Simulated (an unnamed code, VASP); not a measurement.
## C in VASP and in the unnamed code

```
C
1.0
    14.00000    0.00000    0.00000
     0.00000   14.40000    0.00000
     0.00000    0.00000   14.80000
C
1
Cartesian
  7.0000 7.2000 7.4000
```

Alike in both runs: task single point; functional PBE0; k mesh 1 × 1 × 1; occupations fermi-dirac, width 0.01 eV; collinear spin.

```csv
,VASP,unnamed code
version,VASP 6.6.1,unnamed code
potentials or method,"VASP PAW PBE potentials, release 64 (C)","plane waves (420 eV) with PAW, scalar-relativistic"
plane-wave cutoff (eV),520,420
valence electrons in the cell,4,4
```

```csv
,VASP,unnamed code,unnamed code less VASP
gap on the k mesh at the Fermi level (eV),3.64,3.62,-0.022
net moment per atom (μB),2.00,2.00,0.000
size of the moment on the site where the two differ most (μB),0.99,2.00,+1.011
```

Site moments also hang on the region over which each program counts them. The unnamed code's warnings: stability check not made.

How long it took:

|  | VASP | unnamed code |
| --- | --- | --- |
| wall time | not given | 8.2 s |
| run on | 1 core | 4 threads |
| processor | Intel Xeon Platinum 8259CL (Skylake/Cascade Lake) | Arm Neoverse V2 |
| launch command | `mpirun -np 1 vasp_gam > vasp.out` | `dft run input.yaml --threads 4 --pin off --max-ram 10240MiB --backend cpu --events-out ev --progress --plain --runs-dir out` |

Each run was timed once on a host shared with other jobs, which can slow it. A run may also have computed things that aren't shown. The unnamed code was a development build.
